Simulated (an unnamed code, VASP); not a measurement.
## Y: VASP beside the unnamed code

```
Y
1.0
     3.60475    0.00000    0.00000
    -1.80237    3.12180    0.00000
     0.00000    0.00000   11.56878
Y
4
Cartesian
  0.0000 0.0000 0.0000
  0.0000 0.0000 5.7844
  0.0000 2.0812 2.8922
  1.8024 1.0406 8.6766
```

Alike in both runs: functional PBE; k mesh 10 × 10 × 3; occupations fermi-dirac, width 0.08 eV; no spin polarisation.

The unnamed code relaxed the structure, and its values are those at the end. VASP's run is a single point on that final structure, the one shown.

|  | VASP | unnamed code |
| --- | --- | --- |
| version | VASP 6.6.1 | unnamed code |
| potentials or method | VASP PAW PBE potentials, release 64 (Y_sv) | PAW with the unnamed code's default frozen-core files, scalar-relativistic |
| plane-wave cutoff (eV) | 520 | 420 |
| valence electrons in the cell | 44 | 44 |

|  | VASP | unnamed code | unnamed code less VASP |
| --- | --- | --- | --- |
| pressure (GPa) | 0.0 | 0.0 | +0.05 |

The functional is the same, so the differences come from potentials, cutoffs and numerics.

How long it took:

- unnamed code: 13 s of wall time on 1 thread of an Arm Neoverse V2, started by `dft run input.yaml --threads 1 --pin off --max-ram 3072MiB --backend cpu --events-out ev --progress --plain --runs-dir out`.

Each run was timed once on a host shared with other jobs, which can slow it. The unnamed code's time covers its whole relaxation, of 4 steps. The unnamed code was a development build.
